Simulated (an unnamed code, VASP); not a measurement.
Zr5F in VASP and in the unnamed code

```xyz
6
Lattice="3.1723 0.0000 0.0000 -1.5861 2.7473 0.0000 0.0000 0.0000 14.0790" Properties=species:S:1:pos:R:3 pbc="T T T"
Zr    1.5861    0.9158   12.2620
Zr    0.0000    1.8315    9.6883
Zr    1.5861    0.9158    7.0395
Zr    0.0000    1.8315    4.3908
Zr    1.5861    0.9158    1.8170
F     0.0000    1.8315    0.0000
```

Change from the starting cell: species swapped into the CeMg5 type (P-6m2, No. 187).

Alike in both runs: task relaxation of cell and atoms; functional PBE; k mesh 12 × 12 × 4; occupations gaussian, width 0.1 eV; no spin polarisation.

```csv
,VASP,unnamed code
version,VASP 6.6.1,unnamed code
potentials or method,"VASP PAW PBE potentials, release 64 (Zr_sv, F)","scalar-relativistic, plane waves, PAW"
plane-wave cutoff (eV),600,420
valence electrons in the cell,67,67
```

|  | VASP | unnamed code | unnamed code less VASP |
| --- | --- | --- | --- |
| gap on the k mesh at the Fermi level, each at its own relaxed structure (eV) | none | none | - |
| relaxed volume (Å³/atom) | 20.54 | 20.54 | +0.002 |
| relaxed length of the cell vector where the two differ most in proportion (Å) | 13.939 | 13.936 | -0.0032 |

A gap of «none» marks a metal or a gap that the smearing closes.

How long it took:

|  | VASP | unnamed code |
| --- | --- | --- |
| wall time | not given | 191 s |
| run on | 1 core | 1 thread |
| processor | virtual AMD Turin | Intel Xeon at 2.7 GHz |
| launch command | `mpirun -np 1 vasp_std > vasp.out` | `dft run input.yaml --threads 1 --pin off --max-ram 2560MiB --backend cpu --events-out ev --progress --plain --runs-dir out` |

Each time is that of a single run on a shared host, so it is rough. The unnamed code's time covers its whole relaxation, of 7 steps. The unnamed code was a development build. These times show the scale of the cost.
